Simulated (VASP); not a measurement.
# Zn16HSe16 (a cell with a defect) in VASP: single point with PBE

Aim: the single point of Zn16HSe16 (a cell with a defect) with PBE.

All numbers are computed with VASP 6.6.1; they aren't measurements. Logs are shortened: lines on timing, memory, paths and dates and some standing lists are left out, and cuts for length are marked.

## 1. The cell of the first run

The cell holds a defect, 33 atoms: a = 9.812 Å, b = 9.812 Å, c = 9.812 Å, α = 109.47°, β = 109.47°, γ = 109.47°.

## 2. Single point, PBE

INCAR

```
  PREC = Accurate
  ENCUT = 400
  EDIFF = 1E-6
  ISMEAR = -1
  SIGMA = 0.01
  LREAL = Auto
  LASPH = True
  NELM = 120
  ALGO = Normal
  ISIF = 2
  LWAVE = False
  LCHARG = False
  GGA = PE
  NELECT = 290.0
  NBANDS = 166
  GGA_COMPAT = False
```

KPOINTS

```
Automatic mesh
0
Gamma
  2 2 2
  0.5 0.5 0.5
```

POSCAR

```
Zn16HSe16
1.0
   -5.6648850000      5.6648850000     -5.6648850000
    5.6648850000      5.6648850000      5.6648850000
    5.6648850000     -5.6648850000     -5.6648850000
Zn Se H
16 16 1
Direct
   -0.0005100768     -0.0025580610     -0.0087865969
   -0.0696696844      0.2438700960      0.7365599961
   -0.0005199310      0.4984180871      0.4901256211
    0.0034120355      0.7445698812      0.2373341063
    0.2396404852      0.0042139907      0.7375953207
    0.2396772319      0.2448560989      0.4969958060
    0.2514160311      0.5101932746      0.2434084766
    0.2513431919      0.7505826958      0.0029155201
    0.5625265512      0.0610377488      0.5536908187
    0.4918243893      0.2444603734      0.2362542003
    0.4879552312      0.4870699821     -0.0201873166
    0.4918725241      0.7436017692      0.7372731424
    0.7455432097     -0.0080136966      0.2289326126
    0.7456110052      0.2461884164     -0.0100080855
    0.7455636421      0.4969653734      0.7387593513
    0.7455619224      0.7362326131      0.4847514262
   -0.0022957203     -0.0059985595      0.2379645222
    0.0025440172      0.2508791689      0.0045869354
    0.0026006134      0.5119498579      0.7435505084
   -0.0022906541      0.7451863151      0.4867907277
    0.2455775409     -0.0055159626     -0.0126843349
    0.2249137363      0.2473989099      0.7401855451
    0.2456848997      0.4946243171      0.4873530055
    0.2663632220      0.7681024730      0.2608852779
    0.4886059814     -0.0060289334      0.7476559964
    0.4884993560      0.2549182440      0.4865513241
    0.4934565845      0.4929869803      0.2346997648
    0.4934362819      0.7419350201     -0.0142484804
    0.7453895579     -0.0228484450      0.4698503206
    0.7456465689      0.2469621876      0.2431206399
    0.7455752994      0.4982583041     -0.0090538893
    0.7456757367      0.7504482326      0.7397576329
    0.7459987955      0.2366514084      0.7291333896
```

Potentials or basis: VASP PAW PBE potentials, release 64 (Zn, Se, H).

Run with:

```
cat potpaw_PBE.64/Zn/POTCAR potpaw_PBE.64/Se/POTCAR potpaw_PBE.64/H/POTCAR > POTCAR
mpirun -np 1 vasp_std > vasp.out
```

OUTCAR:

```text
PREC = Accurate
   ENCUT = 400
   EDIFF = 1E-6
   ISMEAR = -1
   LREAL = Auto
   LASPH = True
   NELM = 120
   ISIF = 2
   GGA = PE
   NELECT = 290.0

 ion  position               nearest neighbor table
   1  0.999  0.997  0.991-  18 2.44  21 2.44  17 2.44  32 2.46
   2  0.930  0.244  0.737-  33 1.76  18 2.46  19 2.46  29 2.47  22 2.87   9 2.95
   3  0.999  0.498  0.490-  19 2.43  23 2.44  20 2.44  30 2.46
   4  0.003  0.745  0.237-  24 2.44  31 2.46  17 2.46  20 2.46
   5  0.240  0.004  0.738-  22 2.43  25 2.45  20 2.46  21 2.47
   6  0.240  0.245  0.497-  22 2.43  26 2.45  17 2.46  23 2.47
   7  0.251  0.510  0.243-  24 2.43  18 2.45  27 2.46  23 2.47
   8  0.251  0.751  0.003-  24 2.43  19 2.45  28 2.46  21 2.47
   9  0.563  0.061  0.554-  33 1.75  26 2.45  25 2.45  29 2.47  24 2.88   2 2.95
  10  0.492  0.244  0.236-  26 2.44  21 2.44  27 2.44  30 2.46
  11  0.488  0.487  0.980-  22 2.44  31 2.46  28 2.46  27 2.46
  12  0.492  0.744  0.737-  25 2.44  23 2.44  28 2.44  32 2.46
  13  0.746  0.992  0.229-  29 2.42  28 2.44  17 2.44  30 2.46
  14  0.746  0.246  0.990-  18 2.46  25 2.46  31 2.47  30 2.48
  15  0.746  0.497  0.739-  26 2.46  19 2.46  31 2.47  32 2.48
[... 15 lines left out ...]
  31  0.746  0.498  0.991-  11 2.46   4 2.46  15 2.47  14 2.47
  32  0.746  0.750  0.740-  16 2.46  12 2.46   1 2.46  15 2.48
  33  0.746  0.237  0.729-   9 1.75   2 1.76

  LATTYP: Found a body centered cubic cell.
 ALAT       =    11.3297700000

  Lattice vectors:

 A1 = (  -5.6648850000,   5.6648850000,  -5.6648850000)
 A2 = (   5.6648850000,   5.6648850000,   5.6648850000)
 A3 = (   5.6648850000,  -5.6648850000,  -5.6648850000)

Analysis of symmetry for initial positions (statically):
=====================================================================
 Subroutine PRICEL returns:
 Original cell was already a primitive cell.

 Routine SETGRP: Setting up the symmetry group for a
 body centered cubic supercell.

 Subroutine GETGRP returns: Found  1 space group operations
 (whereof  1 operations were pure point group operations)
 out of a pool of 48 trial point group operations.

The static configuration has the point symmetry C_1 .

Analysis of symmetry for dynamics (positions and initial velocities):
=====================================================================
 Subroutine PRICEL returns:
 Original cell was already a primitive cell.

 Routine SETGRP: Setting up the symmetry group for a
 body centered cubic supercell.

 Subroutine GETGRP returns: Found  1 space group operations
 (whereof  1 operations were pure point group operations)
 out of a pool of 48 trial point group operations.

The dynamic configuration has the point symmetry C_1 .

 Subroutine INISYM returns: Found  1 space group operations
 (whereof  1 operations are pure point group operations),
 and found     1 'primitive' translations

----------------------------------------------------------------------------------------

                                     Primitive cell

  volume of cell :     727.1655

  direct lattice vectors                    reciprocal lattice vectors
    -5.664885000  5.664885000 -5.664885000     0.000000000  0.088263045 -0.088263045
     5.664885000  5.664885000  5.664885000     0.088263045  0.088263045  0.000000000
     5.664885000 -5.664885000 -5.664885000     0.088263045  0.000000000 -0.088263045

  length of vectors
     9.811868639  9.811868639  9.811868639     0.124822795  0.124822795  0.124822795

  position of ions in fractional coordinates (direct lattice)
     0.999489923  0.997441939  0.991213403
     0.930330316  0.243870096  0.736559996
     0.999480069  0.498418087  0.490125621
     0.003412035  0.744569881  0.237334106
     0.239640485  0.004213991  0.737595321
     0.239677232  0.244856099  0.496995806
[... 25 lines left out ...]
     0.745675737  0.750448233  0.739757633
     0.745998796  0.236651408  0.729133390

  ion indices of the primitive-cell ions
   primitive index   ion index
                 1           1
                 2           2
                 3           3
                 4           4
                 5           5
                 6           6
[... 25 lines left out ...]
                32          32
                33          33

----------------------------------------------------------------------------------------

 KPOINTS: Automatic mesh

Automatic generation of k-mesh.
 Grid dimensions read from file:
 generate k-points for:    2    2    2

 Generating k-lattice:

  Cartesian coordinates                     Fractional coordinates (reciprocal lattice)
     0.000000000  0.044131523 -0.044131523     0.500000000  0.000000000  0.000000000
     0.044131523  0.044131523  0.000000000     0.000000000  0.500000000  0.000000000
     0.044131523  0.000000000 -0.044131523     0.000000000  0.000000000  0.500000000

  Length of vectors
     0.062411398  0.062411398  0.062411398

  Shift w.r.t. Gamma in fractional coordinates (k-lattice)
     0.500000000  0.500000000  0.500000000

 Subroutine IBZKPT returns following result:
 ===========================================

 Found      4 irreducible k-points:

 Following reciprocal coordinates:
            Coordinates               Weight
  0.250000  0.250000  0.250000      2.000000
 -0.250000  0.250000  0.250000      2.000000
  0.250000 -0.250000  0.250000      2.000000
  0.250000  0.250000 -0.250000      2.000000
   k-points           NKPTS =      4   k-points in BZ     NKDIM =      4   number of bands    NBANDS=    166
   number of dos      NEDOS =    301   number of ions     NIONS =     33
   total plane-waves  NPLWV = 262144
   dimension x,y,z NGX =    64 NGY =   64 NGZ =   64
   dimension x,y,z NGXF=   128 NGYF=  128 NGZF=  128
   ions per type =              16  16   1
   NGX,Y,Z   is equivalent  to a cutoff of  10.84, 10.84, 10.84 a.u.
   NGXF,Y,Z  is equivalent  to a cutoff of  21.69, 21.69, 21.69 a.u.
 SYSTEM =  unknown system
   PREC   = accura    normal or accurate (medium, high low for compatibility)
   ISTART =      0    job   : 0-new  1-cont  2-samecut
   ICHARG =      2    charge: 1-file 2-atom 10-const
   ISPIN  =      1    spin polarized calculation?
   LNONCOLLINEAR =      F non collinear calculations
   LSORBIT =      F    spin-orbit coupling
   LASPH  =      T    aspherical Exc in radial PAW
   ENCUT  =  400.0 eV  29.40 Ry    5.42 a.u.  16.00 16.00 16.00*2*pi/ulx,y,z
   NELM   =    120;   NELMIN=  2; NELMDL= -5     # of ELM steps
   EDIFF  = 0.1E-05   stopping-criterion for ELM
   LREAL  =      T    real-space projection
   EDIFFG = 0.1E-04   stopping-criterion for IOM
   NSW    =      0    number of steps for IOM
   IBRION =     -1    ionic relax: 0-MD 1-quasi-New 2-CG
   NFREE  =      0    steps in history (QN), initial steepest desc. (CG)
   ISIF   =      2    stress and relaxation
   ISYM   =      2    0-nonsym 1-usesym 2-fastsym
   POTIM  = 0.5000    time-step for ionic-motion
   TEBEG  =    0.0;   TEEND  =   0.0 temperature during run
   PSTRESS=    0.0 pullay stress
   NELECT =     290.0000    total number of electrons
   NUPDOWN=      -1.0000    fix difference up-down
   EMIN   =  10.00;   EMAX   =-10.00  energy-range for DOS
   EFERMI =   0.00;   METHOD = LEGACY
   ISMEAR =    -1;   SIGMA  =   0.01  broadening in eV -4-tet -1-fermi 0-gaus
   EFERMI_NEDOS =   21; number of points for ismear=-14 and -15
   IALGO  =     38    algorithm
   IMIX   =      4    mixing-type and parameters
     AMIX     =   0.40;   BMIX     =  1.00
     AMIX_MAG =   1.60;   BMIX_MAG =  1.00
  volume/ion in A,a.u.               =      22.04       148.70
  Fermi-wavevector in a.u.,A,eV,Ry     =   1.205026  2.277169 19.756851  1.452088
  Thomas-Fermi vector in A             =   2.340734
   LORBIT       =      0    0 simple, 1 ext, 2 COOP (PROOUT), +10 PAW based schemes
   GGA     = PE    functional components
   LHFCALC =     F    Hartree Fock is set to
   AEXX    =    0.0000 exact exchange contribution
   IVDW    =     0    specifies the selected vdW correction
   LEPSILON=     F    determine dielectric tensor
   LRPA    =     F    only Hartree local field effects (RPA)
 non-spin polarized calculation
  energy-cutoff  :      400.00
  volume of cell :      727.17
 maximum number of plane-waves:     13258
   NGX = 31   NGY = 31   NGZ = 31

 number of electron     290.0000104 magnetization

 Free energy of the ion-electron system (eV)
  ---------------------------------------------------
  ext. energy  EPLUGINS =         0.00000000
  ---------------------------------------------------
  free energy    TOTEN  =       -95.35985931 eV

  energy without entropy =      -95.35985931  energy(sigma->0) =      -95.35985931

 E-fermi :   2.1496     XC(G=0):  -9.3923

 val. band max:        1.8708223131   @ k =   0.2500   0.2500  -0.2500
 cond. band min:       4.3273512862   @ k =   0.2500   0.2500   0.2500
 fundamental gap:      2.4565289731
 Fermi energy:         2.1495991251

 k-point     1 :       0.2500    0.2500    0.2500
  band No.  band energies     occupation
      1     -11.3247      2.00000
      2     -11.3025      2.00000
      3     -11.2673      2.00000
      4     -11.2075      2.00000
      5     -10.7742      2.00000
      6     -10.7731      2.00000
[... 149 lines left out ...]
    156       5.3657      0.00000
    157       5.3726      0.00000

 k-point     2 :      -0.2500    0.2500    0.2500
  band No.  band energies     occupation
      1     -11.5096      2.00000
      2     -11.1294      2.00000
      3     -11.1019      2.00000
      4     -11.0586      2.00000
      5     -10.9887      2.00000
      6     -10.8732      2.00000
[... 149 lines left out ...]
    156       5.7307      0.00000
    157       5.7644      0.00000

 k-point     3 :       0.2500   -0.2500    0.2500
  band No.  band energies     occupation
      1     -11.5106      2.00000
      2     -11.1231      2.00000
      3     -11.0803      2.00000
      4     -11.0516      2.00000
      5     -11.0361      2.00000
      6     -10.8839      2.00000
[... 149 lines left out ...]
    156       5.7729      0.00000
    157       5.7972      0.00000

 k-point     4 :       0.2500    0.2500   -0.2500
  band No.  band energies     occupation
      1     -11.5106      2.00000
      2     -11.1231      2.00000
      3     -11.0802      2.00000
      4     -11.0516      2.00000
      5     -11.0363      2.00000
      6     -10.8836      2.00000
[... 149 lines left out ...]
    156       5.7728      0.00000
    157       5.7975      0.00000
 [bands above 157 left out]

------------------------ aborting loop because EDIFF is reached ----------------------------------------

  FORCE on cell =-STRESS in cart. coord.  units (eV):
  Direction    XX          YY          ZZ          XY          YZ          ZX
  --------------------------------------------------------------------------------------
  -------------------------------------------------------------------------------------
  Total       19.5501496     19.1267338     19.1206785      0.0168645      1.2987231     -0.0298991
  in kB       43.0752078     42.1422879     42.1289462      0.0371578      2.8615006     -0.0658771
  external PRESSURE =      42.4488140 kB  Pullay stress =       0.0000000 kB

 VOLUME and BASIS-vectors are now :
 -----------------------------------------------------------------------------
  energy-cutoff  :      400.00
  volume of cell :      727.17
      direct lattice vectors                 reciprocal lattice vectors
    -5.664885000  5.664885000 -5.664885000     0.000000000  0.088263045 -0.088263045
     5.664885000  5.664885000  5.664885000     0.088263045  0.088263045  0.000000000
     5.664885000 -5.664885000 -5.664885000     0.088263045  0.000000000 -0.088263045

 POSITION                                       TOTAL-FORCE (eV/Angst)
 -----------------------------------------------------------------------------------
      5.60351      5.69728     -5.62671        -0.001240      0.003471      0.004834
      0.28381      2.47918     -8.06125        -0.008113      0.016175     -0.012715
     -0.06195      5.70892     -5.61496        -0.002258     -0.000204     -0.001972
      5.54304      2.89276      2.85410         0.004374     -0.001486      0.002700
      2.84473     -2.79699     -5.51206         0.001366     -0.001276      0.000744
      2.84476     -0.07060     -2.78609         0.003383     -0.003595      0.002620
[... 25 lines left out ...]
      4.21768      4.28473     -4.16361         0.007469     -0.008615      0.005295
      1.24506      1.43614     -7.01585         0.009156      0.012754     -0.013869
 -----------------------------------------------------------------------------------
    total drift:                               -0.013390     -0.053918      0.019570

  FREE ENERGIE OF THE ION-ELECTRON SYSTEM (eV)
  ---------------------------------------------------
  free  energy   TOTEN  =       -95.3598593086 eV

  energy  without entropy=      -95.3598593086  energy(sigma->0) =      -95.35985931
```

It took 14 min on 1 thread of Intel Xeon 8259CL, shared host; peak memory 0.67 GiB.

What came out:

```
Free energy   : -95.3599 eV
Largest force : 0.034 eV/Å
```

Forces on the atoms (eV/Å):
```
Zn  -0.001  0.003  0.005
Zn  -0.008  0.016 -0.013
Zn  -0.002  0.000 -0.002
Zn   0.004 -0.001  0.003
Zn   0.001 -0.001  0.001
Zn   0.003 -0.004  0.003
Zn  -0.003  0.001 -0.004
Zn  -0.002  0.008  0.000
Zn  -0.017 -0.021  0.020
Zn  -0.006  0.000 -0.002
Zn   0.002  0.001  0.001
Zn  -0.003  0.008  0.001
Zn  -0.003  0.014  0.012
Zn   0.011 -0.005 -0.006
Zn   0.019  0.013  0.010
Zn  -0.002 -0.013 -0.013
Se   0.011 -0.006 -0.016
Se  -0.014  0.011 -0.001
Se  -0.016 -0.009 -0.013
Se   0.011  0.005  0.005
Se  -0.001 -0.005  0.000
Se   0.010 -0.011  0.008
Se  -0.004 -0.009  0.003
Se   0.010  0.021 -0.004
Se  -0.009 -0.002  0.000
Se  -0.012 -0.002 -0.003
Se   0.012 -0.003  0.012
Se   0.011 -0.011  0.001
Se  -0.007 -0.005 -0.004
Se   0.006 -0.001  0.003
Se  -0.018  0.002  0.005
Se   0.007 -0.009  0.005
H    0.009  0.013 -0.014
```

Caveat: the cell carries a net charge on a neutralising background, which shifts energy and pressure; the cell is charged against a uniform background, so pressure and absolute levels hang on convention.
